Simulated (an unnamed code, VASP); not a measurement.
Two plane-wave programs on GaN

```
Ga N
1.0
     3.16150    0.00000    0.00000
    -1.58075    2.73794    0.00000
     0.00000    0.00000   21.72000
Ga N
1 1
Direct
  0.33333 0.66667 0.64200
  0.00000 0.00000 0.64312
```

Alike in both runs: task single point; functional PBEsol; k mesh 12 × 12 × 1; occupations gaussian, width 0.04 eV; no spin polarisation.

|  | VASP | unnamed code |
| --- | --- | --- |
| version | VASP 6.6.1 | unnamed code |
| potentials or method | VASP PAW PBE potentials, release 64 (Ga_d, N), cutoff 520 eV | scalar-relativistic, plane waves, PAW |
| valence electrons in the cell | 18 | 18 |

VASP gave:

```
gap on the k mesh at the Fermi level (eV) : 2.45
least direct gap on the mesh (eV)         : 2.65
rms of the force components (eV/Å)        : 0.052
```

Problem. What did the unnamed code give for the same quantities?

Solution. gap on the k mesh at the Fermi level (eV): 2.44; least direct gap on the mesh (eV): 2.64; rms of the force components (eV/Å): 0.050.

VASP's potentials were made for PBE, not for PBEsol, and the unnamed code warns of the same on its side. Atom by atom the forces differ by 0.002 eV/Å (rms over components).

Cost of the runs:

- unnamed code: 2.3 s of wall time on 2 threads of an AMD EPYC 9R45 (Zen 5), started by `dft run input.yaml --threads 2 --pin off --max-ram 5120MiB --backend cpu --events-out ev --progress --plain --runs-dir out`.

Each run was timed once on a shared host, so it is rough. A time includes anything else that the run computed. The unnamed code was a development build.
